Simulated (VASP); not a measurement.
# SiNi (Pmmn) in VASP: settings compared, part 2 of 2

VASP 6.6.1. Earlier steps stand in the parts before.

## 3. Single point, RPBE, collinear spin, ferromagnetic start

This run uses another cell than the first one, of 11.74 Å³/atom.

File INCAR:

```
ALGO = Normal
EDIFF = 1E-6
ENCUT = 520
GGA = RP
ISIF = 2
ISMEAR = -1
ISPIN = 2
LASPH = True
LCHARG = False
LMAXMIX = 4
LORBIT = 11
LREAL = False
LWAVE = False
MAGMOM = 1 1 0 0
NBANDS = 26
NELM = 150
PREC = Accurate
SIGMA = 0.05
```

File KPOINTS:

```
k-points
0
Gamma
  9 8 6
```

File POSCAR:

```
SiNi
1.0
    2.9814957675      0.0000000000      0.0000000000
    0.0000000000      3.3234926684      0.0000000000
    0.0000000000      0.0000000000      4.7389991708
Ni Si
2 2
Direct
    0.5000000000      0.5000000000      0.3424955900
    0.0000000000      0.0000000000      0.6575044100
    0.5000000000      0.5000000000      0.8431431600
    0.0000000000      0.0000000000      0.1568568400
```

Potentials or basis: VASP PAW PBE potentials, release 64 (Ni, Si).

Run with:

```sh
> cat potpaw_PBE.64/Ni/POTCAR potpaw_PBE.64/Si/POTCAR > POTCAR
> mpirun -np 1 vasp_std > vasp.out
```

OUTCAR:

```text
EDIFF = 1E-6
   ENCUT = 520
   GGA = RP
   ISIF = 2
   ISMEAR = -1
   ISPIN = 2
   LASPH = True
   LORBIT = 11
   LREAL = False
   NELM = 150
   PREC = Accurate

 ion  position               nearest neighbor table
   1  0.500  0.500  0.342-   3 2.37   3 2.37   4 2.40   4 2.40   4 2.40   4 2.40   2 2.69   2 2.69
                             2 2.69   2 2.69
   2  0.000  0.000  0.658-   4 2.37   4 2.37   3 2.40   3 2.40   3 2.40   3 2.40   1 2.69   1 2.69
                             1 2.69   1 2.69
   3  0.500  0.500  0.843-   1 2.37   1 2.37   2 2.40   2 2.40   2 2.40   2 2.40   4 2.68   4 2.68
                             4 2.68   4 2.68
   4  0.000  0.000  0.157-   2 2.37   2 2.37   1 2.40   1 2.40   1 2.40   1 2.40   3 2.68   3 2.68
                             3 2.68   3 2.68

  LATTYP: Found a simple orthorhombic cell.
 ALAT       =     2.9814957675
 B/A-ratio  =     1.1147064855
 C/A-ratio  =     1.5894703667

  Lattice vectors:

 A1 = (   2.9814957675,   0.0000000000,   0.0000000000)
 A2 = (   0.0000000000,   3.3234926684,   0.0000000000)
 A3 = (   0.0000000000,   0.0000000000,   4.7389991708)

Analysis of symmetry for initial positions (statically):
=====================================================================
 Subroutine PRICEL returns:
 Original cell was already a primitive cell.

 Routine SETGRP: Setting up the symmetry group for a
 simple orthorhombic supercell.

 Subroutine GETGRP returns: Found  8 space group operations
 (whereof  4 operations were pure point group operations)
 out of a pool of  8 trial point group operations.

The static configuration has the point symmetry C_2v.
 The point group associated with its full space group is D_2h.

Analysis of symmetry for dynamics (positions and initial velocities):
=====================================================================
 Subroutine PRICEL returns:
 Original cell was already a primitive cell.

 Routine SETGRP: Setting up the symmetry group for a
 simple orthorhombic supercell.

[... 169 lines left out ...]
  ---------------------------------------------------
  free energy    TOTEN  =       -21.92744595 eV

  energy without entropy =      -21.91872173  energy(sigma->0) =      -21.92308384

 E-fermi :  11.2651     XC(G=0): -12.3528

 val. band max:       11.2174603081   @ k =   0.4444   0.3750   0.5000
 cond. band min:      11.2950730941   @ k =   0.4444   0.5000   0.3333
 fundamental gap:      0.0776127860
 Fermi energy:        11.2650932641

 spin component 1

 k-point     1 :       0.0000    0.0000    0.0000
  band No.  band energies     occupation
      1      -2.5321      1.00000
      2       3.1529      1.00000
      3       4.8264      1.00000
      4       7.2024      1.00000
      5       7.6434      1.00000
      6       8.4243      1.00000
[... 685 lines left out ...]
     25      27.8933      0.00000
     26      27.8933      0.00000

 [... further k-points ...]

 spin component 2

 k-point     1 :       0.0000    0.0000    0.0000
  band No.  band energies     occupation
      1      -2.5321      1.00000
      2       3.1529      1.00000
      3       4.8264      1.00000
      4       7.2024      1.00000
      5       7.6434      1.00000
      6       8.4243      1.00000
[... 685 lines left out ...]
     25      27.8933      0.00000
     26      27.8933      0.00000

 [... further k-points ...]
[... 5 lines left out ...]
  --------------------------------------------------------------------------------------
  -------------------------------------------------------------------------------------
  Total        0.8390590      0.8623340      0.5138023      0.0000000      0.0000000      0.0000000
  in kB       28.6277700     29.4218877     17.5303697      0.0000000      0.0000000      0.0000000
  external PRESSURE =      25.1933425 kB  Pullay stress =       0.0000000 kB

 VOLUME and BASIS-vectors are now :
 -----------------------------------------------------------------------------
  energy-cutoff  :      520.00
  volume of cell :       46.96
      direct lattice vectors                 reciprocal lattice vectors
     2.981495767  0.000000000  0.000000000     0.335402120  0.000000000  0.000000000
     0.000000000  3.323492668  0.000000000     0.000000000  0.300888282  0.000000000
     0.000000000  0.000000000  4.738999171     0.000000000  0.000000000  0.211015019

 POSITION                                       TOTAL-FORCE (eV/Angst)
 -----------------------------------------------------------------------------------
      1.49075      1.66175      1.62309         0.000000      0.000000     -0.033059
      0.00000      0.00000      3.11591         0.000000      0.000000      0.033059
      1.49075      1.66175      3.99565         0.000000      0.000000      0.052205
      0.00000      0.00000      0.74334         0.000000      0.000000     -0.052205
 -----------------------------------------------------------------------------------
    total drift:                                0.000000      0.000000     -0.000000

  FREE ENERGIE OF THE ION-ELECTRON SYSTEM (eV)
  ---------------------------------------------------
  free  energy   TOTEN  =       -21.9274459457 eV

  energy  without entropy=      -21.9187217348  energy(sigma->0) =      -21.92308384

 total charge

# of ion       s       p       d       tot
------------------------------------------
    1        0.465   0.582   8.448   9.495
    2        0.465   0.582   8.448   9.495
    3        0.749   0.847   0.000   1.596
    4        0.749   0.847   0.000   1.596
--------------------------------------------------
tot          2.427   2.858  16.896  22.181

 magnetization (x)

# of ion       s       p       d       tot
------------------------------------------
    1       -0.000  -0.000  -0.000  -0.000
    2       -0.000  -0.000  -0.000  -0.000
    3       -0.000   0.000   0.000   0.000
    4       -0.000   0.000   0.000   0.000
--------------------------------------------------
tot         -0.000   0.000  -0.000  -0.000
```

OSZICAR:

```text
N       E                     dE             d eps       ncg     rms          rms(c)
DAV:   1     0.148429168782E+03    0.14843E+03   -0.11959E+04 10432   0.127E+03
DAV:   2    -0.152646834243E+02   -0.16369E+03   -0.15141E+03 10490   0.260E+02
DAV:   3    -0.246872040408E+02   -0.94225E+01   -0.90764E+01 12560   0.701E+01
DAV:   4    -0.248840292672E+02   -0.19683E+00   -0.19623E+00 12250   0.914E+00
DAV:   5    -0.248891346484E+02   -0.51054E-02   -0.51044E-02 12868   0.157E+00    0.204E+01
DAV:   6    -0.301827403924E+02   -0.52936E+01   -0.41302E+01 12528   0.118E+02    0.268E+01
DAV:   7    -0.219806650276E+02    0.82021E+01   -0.17022E+01 12570   0.754E+01    0.404E+00
DAV:   8    -0.219651572216E+02    0.15508E-01   -0.11450E+00 15400   0.114E+01    0.249E+00
DAV:   9    -0.219277150648E+02    0.37442E-01   -0.14774E-01 14634   0.503E+00    0.521E-01
DAV:  10    -0.219277410095E+02   -0.25945E-04   -0.43323E-03 14818   0.658E-01    0.321E-01
DAV:  11    -0.219275692782E+02    0.17173E-03   -0.28579E-04 14408   0.133E-01    0.188E-01
DAV:  12    -0.219274517206E+02    0.11756E-03   -0.23534E-04 14802   0.241E-01    0.354E-02
DAV:  13    -0.219274499123E+02    0.18083E-05   -0.22735E-05 13940   0.446E-02    0.194E-02
DAV:  14    -0.219274474371E+02    0.24751E-05   -0.13480E-06  8408   0.150E-02    0.864E-03
DAV:  15    -0.219274460268E+02    0.14103E-05   -0.10671E-06  6156   0.929E-03    0.129E-03
DAV:  16    -0.219274459457E+02    0.81083E-07   -0.44545E-07  5694   0.603E-03
   1 F= -.21927446E+02 E0= -.21923084E+02  d E =-.872421E-02  mag=     0.0000
```

Run time: 3.6 min. Hardware: 1 thread of Intel Xeon 6975P-C (Granite Rapids), shared host; peak memory 0.29 GiB.

Results:

```yaml
Free_energy: -21.9274 eV
Pressure: 2.5 GPa
Largest_force: 0.052 eV/Å
Band_gap_on_the_k_mesh: zero (filled and empty bands overlap)
Net_moment: 0.00 μB per cell
Valence_electrons_inside_the_program's_atomic_spheres: Ni 9.49; Si 1.60
```

Forces in eV/Å, atoms in the order of the input:
```
Ni   0.000  0.000 -0.033
Ni   0.000  0.000  0.033
Si   0.000  0.000  0.052
Si   0.000  0.000 -0.052
```

Stress tensor (GPa, compression positive):
```
2.86 0.00 0.00
0.00 2.94 0.00
0.00 0.00 1.75
```

Caveat: the moments typed at the start vanished in this run; the PAW data sets were made with another functional, which shifts forces and pressure a little.

## 4. Single point, RPBE, collinear spin, ferromagnetic start

File INCAR:

```
  PREC = Accurate
  ENCUT = 520
  EDIFF = 1E-6
  ISMEAR = -1
  SIGMA = 0.05
  LREAL = False
  LASPH = True
  NELM = 150
  ALGO = Normal
  ISIF = 2
  LWAVE = False
  LCHARG = True
  ISPIN = 2
  MAGMOM = 1 1 0 0
  LORBIT = 11
  LMAXMIX = 4
  GGA = RP
  LELF = True
  LVHAR = True
  NBANDS = 26
```

File KPOINTS:

```
regular mesh
0
Gamma
  9 8 6
```

File POSCAR:

```
SiNi
1.0
    3.0004866984      0.0000000000      0.0000000000
    0.0000000000      3.3446619823      0.0000000000
    0.0000000000      0.0000000000      4.7691846927
Ni Si
2 2
Direct
    0.5000000000      0.5000000000      0.3424955900
    0.0000000000      0.0000000000      0.6575044100
    0.5000000000      0.5000000000      0.8431431600
    0.0000000000      0.0000000000      0.1568568400
```

Run with:

```sh
> cat potpaw_PBE.64/Ni/POTCAR potpaw_PBE.64/Si/POTCAR > POTCAR
> mpirun -np 1 vasp_std > vasp.out
```

Run time: 3.4 min. Hardware: 1 thread of Intel Xeon 6975P-C (Granite Rapids), shared host; peak memory 0.3 GiB.

Results (log left out):

```
Free energy                                           : -21.9320 eV
Pressure                                              : -0.8 GPa
Largest force                                         : 0.083 eV/Å
Band gap on the k mesh                                : zero (filled and empty bands overlap)
Net moment                                            : 0.00 μB per cell
Valence electrons inside the program's atomic spheres : Ni 9.46; Si 1.58
```

Forces in eV/Å, atoms in the order of the input:
```
Ni   0.000  0.000 -0.083
Ni   0.000  0.000  0.083
Si   0.000  0.000  0.019
Si   0.000  0.000 -0.019
```

Stress tensor (GPa, compression positive):
```
 0.00  0.00  0.00
 0.00 -0.29  0.00
 0.00  0.00 -2.13
```

Levels at points of the mesh, in eV from the Fermi level:
Spin up:
```
           k point  band 10  band 11  band 12  band 13  band 14  band 15  band 16  band 17  band 18  band 19
(0.00, 0.00, 0.00)    -2.50    -2.16    -1.87    -1.86    -1.26     1.22     2.53     4.94     5.36     6.93
(0.00, 0.50, 0.00)    -2.57    -2.09    -2.09    -2.04    -2.04     1.07     1.07     4.78     4.78     7.62
(0.00, 0.00, 0.50)    -2.58    -2.48    -1.91     1.03     1.61     1.93     2.31     2.76     3.38     4.39
(0.00, 0.50, 0.50)    -2.36    -1.91    -1.91    -1.88    -1.88     5.03     5.03     5.18     5.18     6.94
```
Spin down:
```
           k point  band 11  band 12  band 13  band 14  band 15  band 16  band 17  band 18
(0.00, 0.00, 0.00)    -2.16    -1.87    -1.86    -1.26     1.22     2.53     4.94     5.36
(0.00, 0.50, 0.00)    -2.09    -2.09    -2.04    -2.04     1.07     1.07     4.78     4.78
(0.00, 0.00, 0.50)    -2.48    -1.91     1.03     1.61     1.93     2.31     2.76     3.38
(0.00, 0.50, 0.50)    -1.91    -1.91    -1.88    -1.88     5.03     5.03     5.18     5.18
```

Caveat: the moments typed at the start vanished in this run; the PAW data sets were made with another functional, which shifts forces and pressure a little.

## 5. Single point, PBE, collinear spin, ferromagnetic start

This run uses another cell than the first one, of 11.71 Å³/atom.

File INCAR:

```
PREC = Accurate ; ENCUT = 690
EDIFF = 1E-6 ; ISMEAR = -1
SIGMA = 0.05 ; LREAL = F
LASPH = T ; NELM = 200
ALGO = Normal ; ISIF = 2
LWAVE = F ; LCHARG = T
ISPIN = 2 ; MAGMOM = 1 1 0 0
LORBIT = 11 ; LMAXMIX = 4
GGA = PE ; LELF = T
LVHAR = T ; NBANDS = 34
GGA_COMPAT = F
```

KPOINTS is that of step 4.

File POSCAR:

```
SiNi
1.0
    2.9975683091      0.0000000000      0.0000000000
    0.0000000000      3.3190445389      0.0000000000
    0.0000000000      0.0000000000      4.7061561468
Ni Si
2 2
Direct
    0.5000000000      0.5000000000      0.3421944276
    0.0000000000      0.0000000000      0.6578055724
    0.5000000000      0.5000000000      0.8426252627
    0.0000000000      0.0000000000      0.1573747373
```

Potentials or basis: VASP PAW PBE potentials, release 64 (Ni_sv_GW, Si).

Run with:

```sh
> cat potpaw_PBE.64/Ni_sv_GW/POTCAR potpaw_PBE.64/Si/POTCAR > POTCAR
> mpirun -np 1 vasp_std > vasp.out
```

Wall time 5 min (1 thread of Intel Xeon 6975P-C (Granite Rapids), shared host); peak memory 0.46 GiB.

The run converged. Its results:

| Quantity | Value |
| --- | --- |
| Free energy | -25.5129 eV |
| Pressure | -0.9 GPa |
| Largest force | 0.007 eV/Å |
| Band gap on the k mesh | zero (filled and empty bands overlap) |
| Net moment | 0.00 μB per cell |
| Valence electrons inside the program's atomic spheres | Ni 16.46; Si 1.60 |

Forces in eV/Å, atoms in the order of the input:
```
Ni   0.000  0.000  0.005
Ni   0.000  0.000 -0.005
Si   0.000  0.000  0.007
Si   0.000  0.000 -0.007
```

Levels at points of the mesh, in eV from the Fermi level:
Spin up:
```csv
k point,band 19,band 20,band 21,band 22,band 23,band 24,band 25,band 26
"(0.00, 0.00, 0.00)",-2.26,-1.95,-1.95,-1.32,1.03,2.64,5.05,5.33
"(0.00, 0.50, 0.00)",-2.19,-2.19,-2.11,-2.11,1.15,1.15,4.72,4.72
"(0.00, 0.00, 0.50)",-2.61,-2.00,1.09,1.60,2.08,2.35,2.71,3.57
"(0.00, 0.50, 0.50)",-1.97,-1.97,-1.97,-1.97,5.14,5.14,5.23,5.23
```
Spin down:
| k point | band 18 | band 19 | band 20 | band 21 | band 22 | band 23 | band 24 | band 25 | band 26 | band 27 |
| --- | --- | --- | --- | --- | --- | --- | --- | --- | --- | --- |
| (0.00, 0.00, 0.00) | -2.59 | -2.26 | -1.95 | -1.95 | -1.32 | 1.03 | 2.64 | 5.05 | 5.33 | 6.92 |
| (0.00, 0.50, 0.00) | -2.65 | -2.19 | -2.19 | -2.11 | -2.11 | 1.15 | 1.15 | 4.72 | 4.72 | 7.59 |
| (0.00, 0.00, 0.50) | -2.70 | -2.61 | -2.00 | 1.09 | 1.60 | 2.08 | 2.35 | 2.71 | 3.57 | 4.23 |
| (0.00, 0.50, 0.50) | -2.44 | -1.97 | -1.97 | -1.97 | -1.97 | 5.14 | 5.14 | 5.23 | 5.23 | 7.13 |

Caveat: the moments typed at the start vanished in this run.

## 6. Overview

```tsv
level	potentials or basis	cell	cutoff (eV)	gap on the mesh (eV)	pressure (GPa)	moment (μB)	largest force (eV/Å)
RPBE	VASP PAW PBE potentials, release 64 (Ni_sv_GW, Si)	a = 3.019, b = 3.341, c = 4.737 Å, 4 atoms, atomic positions A	690	none	-1.2	0.00	0.01
RPBE	VASP PAW PBE potentials, release 64 (Ni, Si)	a = 2.981, b = 3.323, c = 4.739 Å, 4 atoms, atomic positions B	520	none	2.5	0.00	0.05
RPBE	VASP PAW PBE potentials, release 64 (Ni, Si)	a = 3.000, b = 3.345, c = 4.769 Å, 4 atoms, atomic positions B	520	none	-0.8	0.00	0.08
PBE	VASP PAW PBE potentials, release 64 (Ni_sv_GW, Si)	a = 2.998, b = 3.319, c = 4.706 Å, 4 atoms, atomic positions C	690	none	-0.9	0.00	0.01
```

Alike in all rows: task single point; spin collinear, ferromagnetic start; k mesh 9 × 8 × 6; smearing fermi-dirac 0.05 eV.

Caveats: the moments typed at the start vanished in this run; the PAW data sets were made with another functional, which shifts forces and pressure a little (at least some runs).

Absolute energies hang on the potentials; compare differences alone.

The gap in the log of VASP goes by the Fermi energy; the results here count the filled bands.